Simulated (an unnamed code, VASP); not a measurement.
**One calculation of BaZrO3, two programs**

```
CELL_PARAMETERS angstrom
4.20518 0.00000 0.00000
0.00000 4.20518 0.00000
0.00000 0.00000 4.20518
ATOMIC_POSITIONS crystal
Ba 0.00000 0.00000 0.00000
Zr 0.50000 0.50000 0.50000
O 0.00000 0.50000 0.50000
O 0.50000 0.00000 0.50000
O 0.50000 0.50000 0.00000
```

Alike in both runs: functional r2SCAN; k mesh 6 × 6 × 6; occupations gaussian, width 0.02 eV; no spin polarisation.

The unnamed code relaxed the structure, and its values are those at the end. VASP's run is a single point on that final structure, the one shown.

|  | VASP | unnamed code |
| --- | --- | --- |
| version | VASP 6.6.1 | unnamed code |
| potentials or method | VASP PAW PBE potentials, release 64 (Ba_sv, Zr_sv, O_h) | scalar-relativistic, plane waves, PAW |
| plane-wave cutoff (eV) | 1480 | 500 |
| valence electrons in the cell | 40 | 40 |

The unnamed code gave:

```
gap on the k mesh at the Fermi level (eV) : 3.73
least direct gap on the mesh (eV)         : 3.96
pressure (GPa)                            : 0.0
```

**Question.** What did VASP give for the same quantities?

**Answer.** gap on the k mesh at the Fermi level (eV): 3.69; least direct gap on the mesh (eV): 3.94; pressure (GPa): 0.9.

VASP's potentials were made for PBE, not for r2SCAN.

Neither program's run includes spin-orbit coupling.

Run times:

- unnamed code: 27 s of wall time on 2 threads of an AMD EPYC (Zen 3), started by `dft run input.yaml --threads 2 --pin off --max-ram 5120MiB --backend cpu --events-out ev --progress --plain --runs-dir out`.

Each time is that of a single run on a host shared with other jobs, which can slow it. The unnamed code's time covers its whole relaxation, of 4 steps. The unnamed code was a development build. These times show the scale of the cost.
